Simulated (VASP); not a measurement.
# Co in VASP: single point with PBEsol

Aim: the single point of Co with PBEsol.

Program: VASP 6.6.1. These are calculated values, not measurements. Logs are shortened: lines on timing, memory, paths and dates and some standing lists are left out, and cuts for length are marked.

## 1. The cell of the first run

The cell holds a slab with vacuum, 3 atoms: a = 2.459 Å, b = 2.459 Å, c = 21.165 Å, α = 90.00°, β = 90.00°, γ = 120.00°.

## 2. Single point, PBEsol, collinear spin, ferromagnetic start

INCAR

```
PREC = Accurate
ENCUT = 520
EDIFF = 1E-6
ISMEAR = 1
SIGMA = 0.1
LREAL = False
LASPH = True
NELM = 200
ALGO = Normal
ISIF = 2
LWAVE = False
LCHARG = False
ISPIN = 2
MAGMOM = 1.943 1.889 1.934
LORBIT = 11
LMAXMIX = 4
LDIPOL = True
IDIPOL = 3
DIPOL = 0.5 0.5 0.423
GGA = PS
NBANDS = 24
GGA_COMPAT = False
NELMDL = -8
```

KPOINTS

```
regular mesh
0
Gamma
  15 15 1
```

POSCAR

```
Co
1.0
    2.4586883706      0.0000000000      0.0000000000
   -1.2293441853      2.1292865889      0.0000000000
    0.0000000000      0.0000000000     21.1645710927
Co
3
Direct
    0.3333333333      0.6666666667      0.3307414060
    0.6666666667      0.3333333333      0.4231360165
    0.3333333333      0.6666666667      0.5154289163
```

Potentials or basis: VASP PAW PBE potentials, release 64 (Co).

Started as:

```sh
$ cat potpaw_PBE.64/Co/POTCAR > POTCAR
$ mpirun -np 1 vasp_std > vasp.out
```

OUTCAR:

```text
PREC = Accurate
   ENCUT = 520
   EDIFF = 1E-6
   ISMEAR = 1
   LREAL = False
   LASPH = True
   NELM = 200
   ISIF = 2
   ISPIN = 2
   LORBIT = 11
   GGA = PS
   NELMDL = -8

 ion  position               nearest neighbor table
   1  0.333  0.667  0.331-   2 2.42   2 2.42   2 2.42
   2  0.667  0.333  0.423-   3 2.41   3 2.41   3 2.41   1 2.42   1 2.42   1 2.42
   3  0.333  0.667  0.515-   2 2.41   2 2.41   2 2.41

  LATTYP: Found a hexagonal cell.
 ALAT       =     2.4586883706
 C/A-ratio  =     8.6080738599

  Lattice vectors:

 A1 = (   2.4586883706,   0.0000000000,   0.0000000000)
 A2 = (  -1.2293441853,   2.1292865889,   0.0000000000)
 A3 = (   0.0000000000,   0.0000000000,  21.1645710927)

Analysis of symmetry for initial positions (statically):
=====================================================================
 Subroutine PRICEL returns:
 Original cell was already a primitive cell.

 Routine SETGRP: Setting up the symmetry group for a
 hexagonal supercell.

 Subroutine GETGRP returns: Found  6 space group operations
 (whereof  6 operations were pure point group operations)
 out of a pool of 24 trial point group operations.

The static configuration has the point symmetry C_3v.

Analysis of symmetry for dynamics (positions and initial velocities):
=====================================================================
 Subroutine PRICEL returns:
 Original cell was already a primitive cell.

 Routine SETGRP: Setting up the symmetry group for a
 hexagonal supercell.

 Subroutine GETGRP returns: Found  6 space group operations
 (whereof  6 operations were pure point group operations)
 out of a pool of 24 trial point group operations.

The dynamic configuration has the point symmetry C_3v.

Analysis of structural, dynamic, and magnetic symmetry:
=====================================================================
 Subroutine PRICEL returns:
 Original cell was already a primitive cell.

 Routine SETGRP: Setting up the symmetry group for a
 hexagonal supercell.

 Subroutine GETGRP returns: Found  6 space group operations
 (whereof  6 operations were pure point group operations)
 out of a pool of 24 trial point group operations.

The overall configuration has the point symmetry C_3v.

 Subroutine INISYM returns: Found  6 space group operations
 (whereof  6 operations are pure point group operations),
 and found     1 'primitive' translations

----------------------------------------------------------------------------------------

                                     Primitive cell

  volume of cell :     110.8019

  direct lattice vectors                    reciprocal lattice vectors
     2.458688371  0.000000000  0.000000000     0.406720922  0.234820434  0.000000000
    -1.229344185  2.129286589  0.000000000     0.000000000  0.469640867  0.000000000
     0.000000000  0.000000000 21.164571093     0.000000000  0.000000000  0.047248772

  length of vectors
     2.458688371  2.458688371 21.164571093     0.469640867  0.469640867  0.047248772

  position of ions in fractional coordinates (direct lattice)
     0.333333333  0.666666667  0.330741406
     0.666666667  0.333333333  0.423136017
     0.333333333  0.666666667  0.515428916

  ion indices of the primitive-cell ions
   primitive index   ion index
                 1           1
                 2           2
                 3           3

----------------------------------------------------------------------------------------

 KPOINTS: regular mesh

Automatic generation of k-mesh.
 Grid dimensions read from file:
 generate k-points for:   15   15    1

 Generating k-lattice:

  Cartesian coordinates                     Fractional coordinates (reciprocal lattice)
     0.027114728  0.015654696  0.000000000     0.066666667  0.000000000  0.000000000
     0.000000000  0.031309391  0.000000000     0.000000000  0.066666667  0.000000000
     0.000000000  0.000000000  0.047248772     0.000000000  0.000000000  1.000000000

  Length of vectors
     0.031309391  0.031309391  0.047248772

  Shift w.r.t. Gamma in fractional coordinates (k-lattice)
     0.000000000  0.000000000  0.000000000

 Subroutine IBZKPT returns following result:
 ===========================================

 Found     27 irreducible k-points:

 Following reciprocal coordinates:
            Coordinates               Weight
  0.000000  0.000000  0.000000      1.000000
  0.066667 -0.000000  0.000000      6.000000
  0.133333 -0.000000  0.000000      6.000000
  0.200000 -0.000000  0.000000      6.000000
  0.266667 -0.000000  0.000000      6.000000
  0.333333 -0.000000  0.000000      6.000000
[... 16 lines left out ...]
  0.333333  0.200000  0.000000     12.000000
  0.400000  0.200000  0.000000      6.000000
 [... further k-points ...]
   k-points           NKPTS =     27   k-points in BZ     NKDIM =     27   number of bands    NBANDS=     24
   number of dos      NEDOS =    301   number of ions     NIONS =      3
   total plane-waves  NPLWV =  51840
   dimension x,y,z NGX =    18 NGY =   18 NGZ =  160
   dimension x,y,z NGXF=    36 NGYF=   36 NGZF=  320
   ions per type =               3
   NGX,Y,Z   is equivalent  to a cutoff of  12.17, 12.17, 12.57 a.u.
   NGXF,Y,Z  is equivalent  to a cutoff of  24.34, 24.34, 25.14 a.u.
 SYSTEM =  unknown system
   PREC   = accura    normal or accurate (medium, high low for compatibility)
   ISTART =      0    job   : 0-new  1-cont  2-samecut
   ICHARG =      2    charge: 1-file 2-atom 10-const
   ISPIN  =      2    spin polarized calculation?
   LNONCOLLINEAR =      F non collinear calculations
   LSORBIT =      F    spin-orbit coupling
   LASPH  =      T    aspherical Exc in radial PAW
   ENCUT  =  520.0 eV  38.22 Ry    6.18 a.u.   4.57  4.57 39.35*2*pi/ulx,y,z
   NELM   =    200;   NELMIN=  2; NELMDL= -8     # of ELM steps
   EDIFF  = 0.1E-05   stopping-criterion for ELM
   LREAL  =      F    real-space projection
   EDIFFG = 0.1E-04   stopping-criterion for IOM
   NSW    =      0    number of steps for IOM
   IBRION =     -1    ionic relax: 0-MD 1-quasi-New 2-CG
   NFREE  =      0    steps in history (QN), initial steepest desc. (CG)
   ISIF   =      2    stress and relaxation
   ISYM   =      2    0-nonsym 1-usesym 2-fastsym
   POTIM  = 0.5000    time-step for ionic-motion
   TEBEG  =    0.0;   TEEND  =   0.0 temperature during run
   PSTRESS=    0.0 pullay stress
   NELECT =      27.0000    total number of electrons
   NUPDOWN=      -1.0000    fix difference up-down
   EMIN   =  10.00;   EMAX   =-10.00  energy-range for DOS
   EFERMI =   0.00;   METHOD = LEGACY
   ISMEAR =     1;   SIGMA  =   0.10  broadening in eV -4-tet -1-fermi 0-gaus
   EFERMI_NEDOS =   21; number of points for ismear=-14 and -15
   IALGO  =     38    algorithm
   IMIX   =      4    mixing-type and parameters
     AMIX     =   0.40;   BMIX     =  1.00
     AMIX_MAG =   1.60;   BMIX_MAG =  1.00
  volume/ion in A,a.u.               =      36.93       249.24
  Fermi-wavevector in a.u.,A,eV,Ry     =   1.022540  1.932321 14.226095  1.045588
  Thomas-Fermi vector in A             =   2.156225
   LORBIT       =     11    0 simple, 1 ext, 2 COOP (PROOUT), +10 PAW based schemes
   GGA     = PS    functional components
   LHFCALC =     F    Hartree Fock is set to
   AEXX    =    0.0000 exact exchange contribution
   IVDW    =     0    specifies the selected vdW correction
   LEPSILON=     F    determine dielectric tensor
   LRPA    =     F    only Hartree local field effects (RPA)
 spin polarized calculation
 Methfessel and Paxton  Order N= 1 SIGMA  =   0.10
  energy-cutoff  :      520.00
  volume of cell :      110.80
 maximum number of plane-waves:      3030
   NGX =  9   NGY =  9   NGZ = 79

 dipolmoment           0.000000      0.000000      0.000002 electrons x Angstroem

 number of electron      26.9999977 magnetization       5.0741767

 dipolmoment           0.000000      0.000000     -0.000014 electrons x Angstroem

 Free energy of the ion-electron system (eV)
  ---------------------------------------------------
  ext. energy  EPLUGINS =         0.00000000
  ---------------------------------------------------
  free energy    TOTEN  =       -21.54070486 eV

  energy without entropy =      -21.54166818  energy(sigma->0) =      -21.54102597

 E-fermi :  -0.5914     XC(G=0):  -4.8030

 val. band max:       -0.5924969779   @ k =   0.2667   0.0667   0.0000
 cond. band min:      -0.5799084305   @ k =   0.2000   0.1333   0.0000
 fundamental gap:      0.0125885474
 Fermi energy:        -0.5914032422

 spin component 1

 k-point     1 :       0.0000    0.0000    0.0000
  band No.  band energies     occupation
      1      -9.1048      1.00000
      2      -7.0395      1.00000
      3      -6.0029      1.00000
      4      -3.4517      1.00000
      5      -3.3766      1.00000
      6      -3.3033      1.00000
[... 637 lines left out ...]
     23      10.0362      0.00000
     24      11.5129      0.00000

 [... further k-points ...]

 spin component 2

 k-point     1 :       0.0000    0.0000    0.0000
  band No.  band energies     occupation
      1      -9.0131      1.00000
      2      -6.8370      1.00000
      3      -5.2110      1.00000
      4      -1.9060      1.00000
      5      -1.7598      1.00000
      6      -1.6638      1.00000
[... 637 lines left out ...]
     23      10.4942      0.00000
     24      11.7137      0.00000

 [... further k-points ...]

------------------------ aborting loop because EDIFF is reached ----------------------------------------

 vacuum level on the upper side and lower side of the slab       (xc-potential included)        -0.000        -0.003

  FORCE on cell =-STRESS in cart. coord.  units (eV):
  Direction    XX          YY          ZZ          XY          YZ          ZX
  --------------------------------------------------------------------------------------
  -------------------------------------------------------------------------------------
  Total       -1.9734642     -1.9734642     -0.1331742      0.0000000      0.0000000      0.0000000
  in kB      -28.5359780    -28.5359780     -1.9256782      0.0000000      0.0000000      0.0000000
  external PRESSURE =     -19.6658781 kB  Pullay stress =       0.0000000 kB

 VOLUME and BASIS-vectors are now :
 -----------------------------------------------------------------------------
  energy-cutoff  :      520.00
  volume of cell :      110.80
      direct lattice vectors                 reciprocal lattice vectors
     2.458688371  0.000000000  0.000000000     0.406720922  0.234820434  0.000000000
    -1.229344185  2.129286589  0.000000000     0.000000000  0.469640867  0.000000000
     0.000000000  0.000000000 21.164571093     0.000000000  0.000000000  0.047248772

 POSITION                                       TOTAL-FORCE (eV/Angst)
 -----------------------------------------------------------------------------------
     -0.00000      1.41952      7.00000        -0.000000     -0.000000      0.038158
      1.22934      0.70976      8.95549        -0.000000     -0.000000     -0.010201
     -0.00000      1.41952     10.90883         0.000000      0.000000     -0.027958
 -----------------------------------------------------------------------------------
    total drift:                               -0.000000     -0.000000     -0.000249

  FREE ENERGIE OF THE ION-ELECTRON SYSTEM (eV)
  ---------------------------------------------------
  free  energy   TOTEN  =       -21.5407048625 eV

  energy  without entropy=      -21.5416681824  energy(sigma->0) =      -21.54102597

 vacuum level on the upper side and lower side of the slab         4.559         4.558

 total charge

# of ion       s       p       d       tot
------------------------------------------
    1        0.499   0.440   7.249   8.187
    2        0.509   0.574   7.299   8.382
    3        0.499   0.440   7.249   8.188
--------------------------------------------------
tot          1.506   1.453  21.797  24.757

 magnetization (x)

# of ion       s       p       d       tot
------------------------------------------
    1       -0.009  -0.041   1.770   1.720
    2       -0.016  -0.051   1.724   1.657
    3       -0.009  -0.041   1.770   1.720
--------------------------------------------------
tot         -0.034  -0.132   5.264   5.098
```

Run time: 4 min. Hardware: 1 thread of AMD EPYC 7R43 (Zen 3), shared host; peak memory 0.27 GiB.

What came out:

- Free energy: -21.5407 eV
- Largest force: 0.038 eV/Å
- Net moment: 5.07 μB per cell
- Site moments: Co +1.72, +1.66 (each value once) μB
- Valence electrons inside the program's atomic spheres: Co 8.19, 8.38 (each value once)

Forces on the atoms (eV/Å):
```
Co   0.000  0.000  0.038
Co   0.000  0.000 -0.010
Co   0.000  0.000 -0.028
```

Caveat: the PAW data sets were made with another functional, which shifts forces and pressure a little.
